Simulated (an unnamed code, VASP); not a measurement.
One calculation of Ga3Se, two programs

```
Ga Se
1.0
     3.97580    0.00000    0.00000
     0.00000    3.97580    0.00000
     0.00000    0.00000    4.77096
Ga Se
3 1
Cartesian
  0.0000 1.9879 2.3855
  1.9879 0.0000 2.3855
  1.9879 1.9879 0.0000
  0.0000 0.0000 0.0000
```

Alike in both runs: task single point; functional PBEsol; dispersion D3(BJ); k mesh 12 × 12 × 12; occupations gaussian, width 0.15 eV; no spin polarisation.

|  | VASP | unnamed code |
| --- | --- | --- |
| version | VASP 6.6.1 | unnamed code |
| potentials or method | VASP PAW PBE potentials, release 64 (Ga_d, Se) | scalar-relativistic, plane waves, PAW |
| plane-wave cutoff (eV) | 520 | 420 |
| valence electrons in the cell | 45 | 55 |

VASP gave:

| Property | Result |
| --- | --- |
| gap on the k mesh at the Fermi level (eV) | none |
| pressure (GPa) | -0.3 |
| traceless stress, the component that is largest in VASP (GPa) | -1.55 |

Question: Estimate the unnamed code's values.

Answer: gap on the k mesh at the Fermi level (eV): none; pressure (GPa): -0.3; traceless stress, the component that is largest in VASP (GPa): -1.54.

VASP's potentials were made for PBE, not for PBEsol. A gap of «none» marks a metal or a gap that the smearing closes. VASP's potentials hold 45 valence electrons a cell and the unnamed code's 55, so a difference there can come from the potentials and not from the codes.

Cost of the runs:

- unnamed code: 16 s of wall time on 1 thread of an Intel Xeon Platinum 8488C (Sapphire Rapids), started by `dft run input.yaml --threads 1 --pin off --max-ram 2560MiB --backend cpu --events-out ev --progress --plain --runs-dir out`.

Each run was timed once on a host shared with other jobs, which can slow it. A time includes anything else that the run computed. The unnamed code was a development build. These times show the scale of the cost.
